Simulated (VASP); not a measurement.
Write the native input for VASP 6.6.1 that does the following.

```yaml
Task: single point
Functional: PBEsol
Potentials_or_basis: VASP PAW PBE potentials, release 64 (H, Br)
Cutoff: 520 eV
k_mesh: 6 × 6 × 8
Occupations: gaussian, width 0.02 eV
Spin: no spin polarisation
Dipole_correction: no
Further_INCAR_settings: ALGO = Normal; EDIFF = 1e-07; NBANDS = 16
```

The structure of HBr lies in POSCAR:

```
HBr
1.0
    5.2008467546      0.0000000000      0.0000000000
    0.0000000000      5.2008467546      0.0000000000
    0.0000000000      0.0000000000      3.4325449573
H Br
2 2
Direct
    0.0000000000      0.0000000000      0.0000000000
    0.5000000000      0.5000000000      0.5000000000
    0.0000000000      0.0000000000      0.5000000000
    0.5000000000      0.5000000000      0.0000000000
```

This cell differs from its parent crystal: biaxial strain in the a-b plane: -4.5 %.

The input as run:

INCAR

```
SYSTEM = HBr
ALGO = Normal
EDIFF = 1E-7
ENCUT = 520
GGA = PS
ISIF = 2
ISMEAR = 0
LASPH = .TRUE.
LCHARG = .FALSE.
LREAL = .FALSE.
LWAVE = .FALSE.
NBANDS = 16
NELM = 80
PREC = Accurate
SIGMA = 0.02
```

KPOINTS

```
k-points
0
G
  6 6 8
  0 0 0
```

Potentials or basis: VASP PAW PBE potentials, release 64 (H, Br).

Command:

```bash
$ cat potpaw_PBE.64/H/POTCAR potpaw_PBE.64/Br/POTCAR > POTCAR
$ mpirun -np 1 vasp_std > vasp.out
```

Results of the run:

```
Pressure               : -1.7 GPa
Band gap on the k mesh : 0.93 eV
```

Caveat: the cell differs from its parent crystal (biaxial strain in the a-b plane: -4.5 %); the stress differs along the axes, from -5 to 0 GPa; the PAW data sets were made with another functional, which shifts forces and pressure a little.

Run time: 27 s on 1 thread of Intel(R) Xeon(R) 6975P-C (Granite Rapids), on a shared host, peak memory 0.22 GiB.
